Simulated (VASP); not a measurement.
Here is a VASP 6.6.1 calculation.

The input INCAR:

```
SYSTEM = KCdRu
PREC = Accurate ; ENCUT = 500
EDIFF = 1E-6 ; ISMEAR = 0
SIGMA = 0.1 ; LREAL = .False.
LASPH = .True. ; NELM = 120
ALGO = Normal ; ISIF = 2
LWAVE = .False. ; LCHARG = .False.
GGA = PE ; NBANDS = 24
GGA_COMPAT = .False.
```

File KPOINTS:

```
regular mesh
0
Gamma
  4 4 4
  0 0 0
```

The input POSCAR:

```
KCdRu
1.0
    3.8046844200      0.0000000000      0.0000000000
    0.0000000000      3.8046844200      0.0000000000
    0.0000000000      0.0000000000      5.8325508500
K Cd Ru
1 1 1
Direct
    0.5000000000      0.5000000000      0.5000000000
    0.5000000000      0.5000000000      0.0000000000
    0.0000000000      0.0000000000      0.0000000000
```

Potentials or basis: VASP PAW PBE potentials, release 64 (K_sv, Cd, Ru_pv).

The run is started by

```sh
$ cat potpaw_PBE.64/K_sv/POTCAR potpaw_PBE.64/Cd/POTCAR potpaw_PBE.64/Ru_pv/POTCAR > POTCAR
$ mpirun -np 1 vasp_std > vasp.out
```

Task: Estimate the band gap on the k mesh.

Result: Zero (an odd number of electrons rules out a gap without spin polarisation).

Task: What does it give for the pressure?

Result: 1.4 GPa.

Stress tensor (GPa, compression positive):
```
-1.52  0.00  0.00
 0.00 -1.52  0.00
 0.00  0.00  7.15
```

Caveat: the k points lie up to 0.41 Å⁻¹ apart, too coarse for converged energies and pressures of a metal.

The PBE single point behind this (3 atoms in its input) took 17 s of wall time on one MPI rank of Intel Xeon 8481C. The host was shared with other jobs.
